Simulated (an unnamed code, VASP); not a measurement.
**Be2S5: VASP beside the unnamed code**

```
Be S
1.0
     3.24690    1.87460    3.12819
    -3.24690    1.87460    3.12819
     0.00000   -3.74919    3.12819
Be S
2 5
Direct
  0.71515 0.71515 0.71515
  0.28485 0.28485 0.28485
  0.00000 0.00000 0.50000
  0.50000 0.00000 0.00000
  0.00000 0.50000 0.00000
  0.50000 0.50000 0.50000
  0.00000 0.00000 0.00000
```

Alike in both runs: functional PBE; k mesh 4 × 4 × 4; occupations gaussian, width 0.2 eV; no spin polarisation.

The unnamed code relaxed the structure, and its values are those at the end. VASP's run is a single point on that final structure, the one shown.

|  | VASP | unnamed code |
| --- | --- | --- |
| version | VASP 6.6.1 | unnamed code |
| potentials or method | VASP PAW PBE potentials, release 64 (Be, S) | scalar-relativistic, plane waves, PAW |
| plane-wave cutoff (eV) | 520 | 420 |
| valence electrons in the cell | 34 | 34 |

|  | VASP | unnamed code | unnamed code less VASP |
| --- | --- | --- | --- |
| gap on the k mesh at the Fermi level (eV) | none | none | - |
| pressure (GPa) | -0.1 | 0.0 | +0.10 |

A gap of «none» marks a metal or a gap that the smearing closes. The functional is the same, so the differences come from potentials, cutoffs and numerics.

Run times:

- unnamed code: 17 s of wall time on 1 thread of an AMD EPYC 9R45 (Zen 5), started by `dft run input.yaml --threads 1 --pin off --max-ram 2560MiB --backend cpu --events-out ev --progress --plain --runs-dir out`.

Each time is that of a single run on a shared host, so it is rough. The unnamed code's time covers its whole relaxation, of 15 steps. The unnamed code was a development build.
